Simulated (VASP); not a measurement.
# Mg23ZnO24 (a cell with a defect) in VASP: a series of runs

The runs below take Mg23ZnO24 (a cell with a defect) through single point, with PBE.

All numbers are computed with VASP 6.6.1; they aren't measurements. Logs are shortened: lines on timing, memory, paths and dates and some standing lists are left out, and cuts for length are marked.

### 1 The cell of the first run

The cell holds a defect, 48 atoms: a = 7.593 Å, b = 7.593 Å, c = 11.104 Å, α = 107.13°, β = 107.13°, γ = 97.97°.

### 2 Single point, PBE, collinear spin, zero start

INCAR reads:

```
SYSTEM = Mg23ZnO24
PREC = Accurate
ENCUT = 520
EDIFF = 1E-7
ISMEAR = 0
SIGMA = 0.05
LREAL = Auto
LASPH = .True.
NELM = 150
ALGO = Normal
ISIF = 2
LWAVE = .False.
LCHARG = .False.
ISPIN = 2
MAGMOM = 0 0 0 0 0 0 0 0 0 0 0 0 0 0 0 0 0 0 0 0 0 0 0 0 0 0 0 0 0 0 0 0 0 0 0 0 0 0 0 0 0 0 0 0 0 0 0 0
LORBIT = 11
GGA = PE
NBANDS = 135
LUSENCCL = .False.
```

KPOINTS reads:

```
regular mesh
0
Gamma
  2 2 2
  0 0 0
```

POSCAR reads:

```
Mg23ZnO24
1.0
   -4.9616800000      2.8646280000     -4.9828820000
    4.9616800000     -2.8646280000     -4.9828820000
   -4.9616800000     -8.5938830000      4.9828810000
Zn Mg O
1 23 24
Direct
    0.9972597272      0.8294471883      0.8334192437
    0.5021782924      0.3346108314      0.8333889862
    0.1662571004      0.4982844880      0.6674007870
    0.6652266149      0.9977716366      0.6658496836
    0.3321275846      0.1652975021      0.4999579315
    0.8311489964      0.6655426329      0.4999287262
    0.4983454294      0.8318679460      0.3328643159
    0.9987248119      0.3322366944      0.3336360751
    0.6654475853      0.4984964086      0.1666766698
    0.1647950479      0.9988929358      0.1666276489
    0.8328290306      0.1651785022      0.0007166103
    0.3319389909      0.6640045732     -0.0007734761
    0.5825253828      0.7501810413      0.8332032164
    0.0835181678      0.2470002338      0.8331833402
    0.7493957028      0.4145363623      0.6659228123
    0.2493642688      0.9170988183      0.6678571341
    0.9154914574      0.0819224275      0.4998248636
    0.4150814706      0.5819208917      0.5000574597
    0.0822075275      0.7488320989      0.3337558687
    0.5818898951      0.2483798027      0.3330663048
    0.2490469079      0.4152217205      0.1668113214
    0.7485633887      0.9151841280      0.1664812800
    0.4150733262      0.0825309421     -0.0012938248
    0.9168157023      0.5818393021      0.0007524527
    0.7942959175      0.6268144153      0.8333368645
    0.3026884773      0.1357341309      0.8332932048
    0.9661843417      0.2982215279      0.6669117849
    0.4652746606      0.7990650661      0.6665016380
    0.1322257417      0.9654304043      0.5003932625
    0.6318746723      0.4651879247      0.4998545536
    0.2987052110      0.6319103961      0.3333166238
    0.7986325170      0.1318785392      0.3332177474
    0.4652172527      0.2981052929      0.1662947852
    0.9656386884      0.7986749573      0.1668100168
    0.6322408334      0.9657962205     -0.0000065064
    0.1324200200      0.4643412112     -0.0003444956
    0.3833454909      0.5498906394      0.8333284656
    0.8813605013      0.0490551620      0.8332266121
    0.5496054259      0.2149289193      0.6660612008
    0.0491748954      0.7145839924      0.6657564017
    0.7151539915      0.8819553017      0.4994693482
    0.2154017720      0.3820628208      0.5003024257
    0.8819040182      0.5488585285      0.3336618990
    0.3816870691      0.0485174236      0.3330106283
    0.0490873633      0.2156946803      0.1671226764
    0.5484249722      0.7150940899      0.1661957010
    0.2168418432      0.8821157306      0.0007673649
    0.7168300399      0.3820565587      0.0006200007
```

Potentials or basis: VASP PAW PBE potentials, release 64 (Zn, Mg, O).

Launch:

```sh
cat potpaw_PBE.64/Zn/POTCAR potpaw_PBE.64/Mg/POTCAR potpaw_PBE.64/O/POTCAR > POTCAR
mpirun -np 1 vasp_std > vasp.out
```

OUTCAR:

```text
SYSTEM = Mg23ZnO24
   PREC = Accurate
   ENCUT = 520
   EDIFF = 1E-7
   ISMEAR = 0
   LREAL = Auto
   LASPH = .True.
   NELM = 150
   ISIF = 2
   ISPIN = 2
   LORBIT = 11
   GGA = PE

 ion  position               nearest neighbor table
   1  0.997  0.829  0.833-  47 1.99  40 1.99  38 1.99  25 2.02  13 3.12  24 3.13  15 3.13  14 3.15
                            16 3.15  23 3.15  12 3.30   3 3.31  10 3.31   6 3.31  11 3.31   4 3.31
   2  0.502  0.335  0.833-  48 1.97  37 1.97  39 1.97  26 1.98  24 3.12  15 3.12  13 3.13  23 3.15
                            16 3.15  14 3.16  12 3.30   3 3.30   9 3.31   5 3.31  11 3.31   4 3.31
   3  0.166  0.498  0.667-  37 1.97  42 1.97  40 1.98  27 1.99  15 3.14  14 3.14  18 3.14  13 3.14
                            17 3.14  16 3.15  12 3.29   2 3.30   1 3.31   5 3.31   8 3.31   6 3.32
   4  0.665  0.998  0.666-  41 1.97  39 1.97  38 1.97  28 1.99  13 3.13  18 3.13  17 3.14  16 3.14
                            15 3.14  14 3.15   6 3.29   7 3.30   5 3.31   2 3.31   1 3.31  11 3.32
   5  0.332  0.165  0.500-  39 1.97  42 1.97  44 1.97  29 1.99  19 3.14  18 3.14  17 3.14  16 3.14
                            20 3.14  15 3.14   3 3.31   4 3.31  10 3.31   8 3.31   7 3.31   2 3.31
   6  0.831  0.666  0.500-  41 1.97  43 1.97  40 1.97  30 1.99  15 3.14  18 3.14  17 3.14  19 3.14
                            20 3.14  16 3.15   4 3.29   7 3.31   9 3.31   1 3.31   8 3.31   3 3.32
   7  0.498  0.832  0.333-  44 1.97  41 1.97  46 1.97  31 1.99  21 3.14  20 3.14  22 3.14  19 3.14
                            17 3.14  18 3.14   4 3.30   6 3.31   9 3.31   5 3.31  10 3.31  12 3.31
   8  0.999  0.332  0.334-  45 1.97  42 1.97  43 1.97  32 1.99  17 3.14  18 3.14  19 3.14  20 3.14
                            21 3.14  22 3.14  11 3.30  10 3.31   9 3.31   5 3.31   6 3.31   3 3.31
   9  0.665  0.498  0.167-  48 1.97  43 1.97  46 1.98  33 1.99  21 3.14  23 3.14  20 3.14  22 3.14
[... 53 lines left out ...]
  47  0.217  0.882  0.001-  10 1.97  12 1.97   1 1.99  23 2.00
  48  0.717  0.382  0.001-  11 1.97   9 1.97   2 1.97  24 1.99

  LATTYP: Found a face centered orthorhombic cell.
 ALAT       =     9.9657640000
 B/A-ratio  =     1.1497873972
 C/A-ratio  =     1.9914902651

  Lattice vectors:

 A1 = (   0.0000000000, -11.4585110000,  -0.0000010000)
 A2 = (  -4.9616800000,  -8.5938830000,  -4.9828830000)
 A3 = (   4.9616800000,  -2.8646280000,  -4.9828820000)

Analysis of symmetry for initial positions (statically):
=====================================================================
 Subroutine PRICEL returns:
 Original cell was already a primitive cell.

 Routine SETGRP: Setting up the symmetry group for a
 face centered orthorhombic supercell.

 Subroutine GETGRP returns: Found  1 space group operations
 (whereof  1 operations were pure point group operations)
 out of a pool of  8 trial point group operations.

The static configuration has the point symmetry C_1 .

Analysis of symmetry for dynamics (positions and initial velocities):
=====================================================================
 Subroutine PRICEL returns:
 Original cell was already a primitive cell.

 Routine SETGRP: Setting up the symmetry group for a
 face centered orthorhombic supercell.

 Subroutine GETGRP returns: Found  1 space group operations
 (whereof  1 operations were pure point group operations)
 out of a pool of  8 trial point group operations.

The dynamic configuration has the point symmetry C_1 .

Analysis of structural, dynamic, and magnetic symmetry:
=====================================================================
 Subroutine PRICEL returns:
 Original cell was already a primitive cell.

 Routine SETGRP: Setting up the symmetry group for a
 face centered orthorhombic supercell.

 Subroutine GETGRP returns: Found  1 space group operations
 (whereof  1 operations were pure point group operations)
 out of a pool of  8 trial point group operations.

The overall configuration has the point symmetry C_1 .

 Subroutine INISYM returns: Found  1 space group operations
 (whereof  1 operations are pure point group operations),
 and found     1 'primitive' translations

----------------------------------------------------------------------------------------

                                     Primitive cell

  volume of cell :     566.5882

  direct lattice vectors                    reciprocal lattice vectors
    -4.961680000  2.864628000 -4.982882000    -0.100772314  0.000000009 -0.100343536
     4.961680000 -2.864628000 -4.982882000     0.050386160 -0.087271365 -0.100343536
    -4.961680000 -8.593883000  4.982881000    -0.050386164 -0.087271374  0.000000000

  length of vectors
     7.592988544  7.592988544 11.104152219     0.142210705  0.142210694  0.100772309

  position of ions in fractional coordinates (direct lattice)
     0.997259727  0.829447188  0.833419244
     0.502178292  0.334610831  0.833388986
     0.166257100  0.498284488  0.667400787
     0.665226615  0.997771637  0.665849684
[... 153 lines left out ...]
   NSW    =      0    number of steps for IOM
   IBRION =     -1    ionic relax: 0-MD 1-quasi-New 2-CG
   NFREE  =      0    steps in history (QN), initial steepest desc. (CG)
   ISIF   =      2    stress and relaxation
   ISYM   =      2    0-nonsym 1-usesym 2-fastsym
   POTIM  = 0.5000    time-step for ionic-motion
   TEBEG  =    0.0;   TEEND  =   0.0 temperature during run
   PSTRESS=    0.0 pullay stress
   NELECT =     202.0000    total number of electrons
   NUPDOWN=      -1.0000    fix difference up-down
   EMIN   =  10.00;   EMAX   =-10.00  energy-range for DOS
   EFERMI =   0.00;   METHOD = LEGACY
   ISMEAR =     0;   SIGMA  =   0.05  broadening in eV -4-tet -1-fermi 0-gaus
   EFERMI_NEDOS =   21; number of points for ismear=-14 and -15
   IALGO  =     38    algorithm
   IMIX   =      4    mixing-type and parameters
     AMIX     =   0.40;   BMIX     =  1.00
     AMIX_MAG =   1.60;   BMIX_MAG =  1.00
  volume/ion in A,a.u.               =      11.80        79.66
  Fermi-wavevector in a.u.,A,eV,Ry     =   1.160832  2.193655 18.334277  1.347531
  Thomas-Fermi vector in A             =   2.297411
   LORBIT       =     11    0 simple, 1 ext, 2 COOP (PROOUT), +10 PAW based schemes
   GGA     = PE    functional components
   LHFCALC =     F    Hartree Fock is set to
   AEXX    =    0.0000 exact exchange contribution
   IVDW    =     0    specifies the selected vdW correction
   LEPSILON=     F    determine dielectric tensor
   LRPA    =     F    only Hartree local field effects (RPA)
 spin polarized calculation
 Gauss-broadening in eV      SIGMA  =   0.05
  energy-cutoff  :      520.00
  volume of cell :      566.59
 maximum number of plane-waves:     15331
   NGX = 29   NGY = 29   NGZ = 41

 number of electron     202.0000045 magnetization      -0.0000000

 number of electron     202.0000045 magnetization       0.0000000

 Free energy of the ion-electron system (eV)
  ---------------------------------------------------
  ext. energy  EPLUGINS =         0.00000000
  ---------------------------------------------------
  free energy    TOTEN  =      -279.43741821 eV

  energy without entropy =     -279.43741821  energy(sigma->0) =     -279.43741821

 E-fermi :   1.5051     XC(G=0):  -9.7934

 val. band max:        1.2254725702   @ k =   0.0000   0.0000   0.0000
 cond. band min:       4.4915059462   @ k =   0.0000   0.0000   0.0000
 fundamental gap:      3.2660333760
 Fermi energy:         1.5051342828

 spin component 1

 k-point     1 :       0.0000    0.0000    0.0000
  band No.  band energies     occupation
      1     -15.2012      1.00000
      2     -14.8572      1.00000
      3     -14.8389      1.00000
      4     -14.6727      1.00000
      5     -14.6425      1.00000
      6     -14.5886      1.00000
[... 917 lines left out ...]
    112       8.4628      0.00000
    113       8.4890      0.00000
 Fermi energy:         1.5051342828

 spin component 2

 k-point     1 :       0.0000    0.0000    0.0000
  band No.  band energies     occupation
      1     -15.2012      1.00000
      2     -14.8572      1.00000
      3     -14.8389      1.00000
      4     -14.6727      1.00000
      5     -14.6425      1.00000
      6     -14.5886      1.00000
[... 917 lines left out ...]
    112       8.4628      0.00000
    113       8.4890      0.00000
 [bands above 113 left out]

------------------------ aborting loop because EDIFF is reached ----------------------------------------

  FORCE on cell =-STRESS in cart. coord.  units (eV):
  Direction    XX          YY          ZZ          XY          YZ          ZX
  --------------------------------------------------------------------------------------
  -------------------------------------------------------------------------------------
  Total       10.1908821     10.1748671     12.2231142     -0.0037327      0.0009134      0.0201292
  in kB       28.8174020     28.7721153     34.5640733     -0.0105553      0.0025829      0.0569207
  external PRESSURE =      30.7178635 kB  Pullay stress =       0.0000000 kB

 VOLUME and BASIS-vectors are now :
 -----------------------------------------------------------------------------
  energy-cutoff  :      520.00
  volume of cell :      566.59
      direct lattice vectors                 reciprocal lattice vectors
    -4.961680000  2.864628000 -4.982882000    -0.100772314  0.000000009 -0.100343536
     4.961680000 -2.864628000 -4.982882000     0.050386160 -0.087271365 -0.100343536
    -4.961680000 -8.593883000  4.982881000    -0.050386164 -0.087271374  0.000000000

 POSITION                                       TOTAL-FORCE (eV/Angst)
 -----------------------------------------------------------------------------------
     -4.96779     -6.68159     -4.94944         0.018616      0.002730      0.010938
     -4.96643     -6.68203     -0.01694         0.005486      0.006952      0.000072
     -1.66402     -6.68670      0.01425        -0.000785     -0.013200      0.004914
     -1.65375     -6.67485     -4.96867         0.001790     -0.004554      0.004388
     -3.30839     -3.81867      0.01262        -0.016146     -0.006334      0.001619
     -3.30217     -3.82193     -4.96675        -0.005837     -0.013744     -0.002897
[... 40 lines left out ...]
      3.29707     -1.91236     -5.47215        -0.079625     -0.050398     -0.027526
     -1.66412      0.95367     -5.47253        -0.013655     -0.010144     -0.006814
 -----------------------------------------------------------------------------------
    total drift:                                0.001847      0.010673     -0.006855

  FREE ENERGIE OF THE ION-ELECTRON SYSTEM (eV)
  ---------------------------------------------------
  free  energy   TOTEN  =      -279.4374182053 eV

  energy  without entropy=     -279.4374182053  energy(sigma->0) =     -279.43741821

 total charge

# of ion       s       p       d       tot
------------------------------------------
    1        0.454   0.485   9.895  10.834
    2        0.166   0.190   0.081   0.437
    3        0.166   0.190   0.080   0.436
    4        0.167   0.190   0.081   0.437
    5        0.166   0.189   0.080   0.435
    6        0.166   0.190   0.080   0.436
[... 40 lines left out ...]
   47        1.546   3.525   0.000   5.070
   48        1.545   3.550   0.000   5.095
--------------------------------------------------
tot         41.364  89.936  11.742 143.042

 magnetization (x)

# of ion       s       p       d       tot
------------------------------------------
    1       -0.000  -0.000  -0.000  -0.000
    2        0.000  -0.000  -0.000  -0.000
    3        0.000  -0.000  -0.000  -0.000
    4       -0.000  -0.000  -0.000  -0.000
    5        0.000   0.000   0.000   0.000
    6        0.000   0.000   0.000   0.000
[... 40 lines left out ...]
   47        0.000   0.000   0.000   0.000
   48        0.000   0.000   0.000   0.000
--------------------------------------------------
tot          0.000   0.000  -0.000   0.000
```

It took 6.8 min on 1 × NVIDIA H100 80GB with 1 thread of AMD EPYC 7R13 (Zen 3), shared host; peak memory 2.1 GiB.

Results:

```yaml
Free_energy: -279.4374 eV
Pressure: 3.1 GPa
Largest_force: 0.098 eV/Å
Band_gap_on_the_k_mesh: 3.27 eV
Net_moment: 0.00 μB per cell
Valence_electrons_inside_the_program's_atomic_spheres: Zn 10.83; Mg 0.44, 0.43 (each value once); O 5.07, 5.10, 5.09 (each value once)
```

Forces in eV/Å, atoms in the order of the input:
```
Zn   0.019  0.003  0.011
Mg   0.005  0.007  0.000
Mg  -0.001 -0.013  0.005
Mg   0.002 -0.005  0.004
Mg  -0.016 -0.006  0.002
Mg  -0.006 -0.014 -0.003
Mg  -0.005 -0.002  0.000
Mg   0.003  0.000  0.002
Mg   0.002  0.010  0.001
Mg   0.006  0.002  0.001
Mg   0.007  0.002  0.001
Mg   0.007  0.016 -0.010
Mg  -0.004 -0.007  0.010
Mg  -0.006 -0.004 -0.002
Mg  -0.006  0.003 -0.004
Mg  -0.002 -0.004  0.011
Mg  -0.005 -0.006 -0.003
Mg  -0.006 -0.005 -0.004
Mg   0.007  0.007  0.002
Mg   0.009  0.001 -0.001
Mg   0.009  0.007 -0.006
Mg   0.006  0.007  0.006
Mg   0.003  0.000  0.014
Mg   0.000  0.003 -0.001
O    0.000 -0.001  0.063
O   -0.003  0.000  0.002
O    0.001  0.009  0.004
O    0.010  0.009  0.008
O    0.005  0.008 -0.006
O    0.011  0.006 -0.004
O    0.004 -0.001 -0.002
O   -0.002  0.000 -0.004
O    0.001 -0.007 -0.009
O    0.001 -0.014  0.002
O   -0.003 -0.014  0.005
O   -0.011 -0.006 -0.002
O    0.002 -0.001  0.008
O    0.059 -0.036 -0.030
O    0.004  0.016 -0.001
O    0.005  0.085 -0.026
O    0.004  0.011 -0.007
O    0.007  0.009  0.001
O   -0.004  0.006 -0.008
O   -0.003 -0.001 -0.002
O   -0.006 -0.011 -0.001
O   -0.014 -0.010  0.008
O   -0.080 -0.050 -0.028
O   -0.014 -0.010 -0.007
```

Levels at points of the mesh, in eV from the valence-band top:
Spin up:
| k point | band 98 | band 99 | band 100 | band 101 | band 102 | band 103 | band 104 | band 105 |
| --- | --- | --- | --- | --- | --- | --- | --- | --- |
| (0.00, 0.00, 0.00) | -0.34 | -0.33 | -0.31 | 0.00 | 3.27 | 5.78 | 5.93 | 6.78 |
| (0.50, 0.00, 0.00) | -0.44 | -0.33 | -0.31 | -0.13 | 4.71 | 4.89 | 5.69 | 5.81 |
| (0.00, 0.50, 0.50) | -0.44 | -0.33 | -0.32 | -0.13 | 4.72 | 4.89 | 5.69 | 5.79 |
| (0.00, 0.50, 0.00) | -0.44 | -0.33 | -0.32 | -0.13 | 4.72 | 4.89 | 5.69 | 5.79 |
| (0.50, 0.00, 0.50) | -0.45 | -0.33 | -0.31 | -0.13 | 4.71 | 4.89 | 5.69 | 5.80 |
| (0.50, 0.50, 0.00) | -0.39 | -0.33 | -0.32 | -0.14 | 5.24 | 5.44 | 6.03 | 6.26 |
| (0.00, 0.00, 0.50) | -0.48 | -0.32 | -0.18 | -0.03 | 4.09 | 4.25 | 6.56 | 6.75 |
| (0.50, 0.50, 0.50) | -0.41 | -0.36 | -0.35 | -0.15 | 5.45 | 5.86 | 5.93 | 5.94 |
Spin down:
```tsv
k point	band 98	band 99	band 100	band 101	band 102	band 103	band 104	band 105
(0.00, 0.00, 0.00)	-0.34	-0.33	-0.31	0.00	3.27	5.78	5.93	6.78
(0.50, 0.00, 0.00)	-0.44	-0.33	-0.31	-0.13	4.71	4.89	5.69	5.81
(0.00, 0.50, 0.50)	-0.44	-0.33	-0.32	-0.13	4.72	4.89	5.69	5.79
(0.00, 0.50, 0.00)	-0.44	-0.33	-0.32	-0.13	4.72	4.89	5.69	5.79
(0.50, 0.00, 0.50)	-0.45	-0.33	-0.31	-0.13	4.71	4.89	5.69	5.80
(0.50, 0.50, 0.00)	-0.39	-0.33	-0.32	-0.14	5.24	5.44	6.03	6.26
(0.00, 0.00, 0.50)	-0.48	-0.32	-0.18	-0.03	4.09	4.25	6.56	6.75
(0.50, 0.50, 0.50)	-0.41	-0.36	-0.35	-0.15	5.45	5.86	5.93	5.94
```

Caveat: the k points lie up to 0.45 Å⁻¹ apart.

(Part 1 of 2 ends here.)
